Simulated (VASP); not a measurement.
The system is HfO2.

```
Hf O
1.0
     0.00000    2.51608    2.51608
     2.51608    0.00000    2.51608
     2.51608    2.51608    0.00000
Hf O
1 2
Direct
  0.00000 0.00000 0.00000
  0.75000 0.75000 0.75000
  0.25000 0.25000 0.25000
```

```yaml
Program: VASP 6.6.1
Task: relaxation of cell and atoms
Functional: LDA
Potentials_or_basis: VASP PAW LDA potentials, release 64 (Hf_pv, O)
Cutoff: 600 eV
k_mesh: 8 × 8 × 8
Occupations: gaussian, width 0.02 eV
Spin: no spin polarisation
```

At the start: pressure -8.4 GPa; volume 10.62 Å³/atom.

Q: How do energy, volume and symmetry change on relaxing?

A: Over 6 steps the energy falls by 8.8 meV/atom and the volume is 10.29 Å³/atom (-3.1 %); space group Fm-3m (No. 225, to 0.1 Å) before and after.

Step by step:
```csv
step,energy change (eV),largest force (eV/Å),pressure (GPa),volume (Å³)
1,0.0000,0.0000,-8.43,31.86
2,0.0484,0.0000,16.40,29.35
3,-0.0265,0.0000,-0.13,30.89
4,-0.0265,0.0000,0.04,30.87
5,-0.0265,0.0000,-0.05,30.88
6,-0.0265,0.0000,0.00,30.88
```

Final structure:
```
CELL_PARAMETERS angstrom
0.00000 2.49006 2.49006
2.49006 0.00000 2.49006
2.49006 2.49006 0.00000
ATOMIC_POSITIONS crystal
Hf 0.00000 0.00000 0.00000
O 0.75000 0.75000 0.75000
O 0.25000 0.25000 0.25000
```

Timing: the LDA cell relaxation behind this (3 atoms in its input) took 57 s on one MPI rank of Intel Xeon 8481C. The command was `mpirun -np 1 vasp_std > vasp.out`. The host was shared with other jobs, which can slow a run.
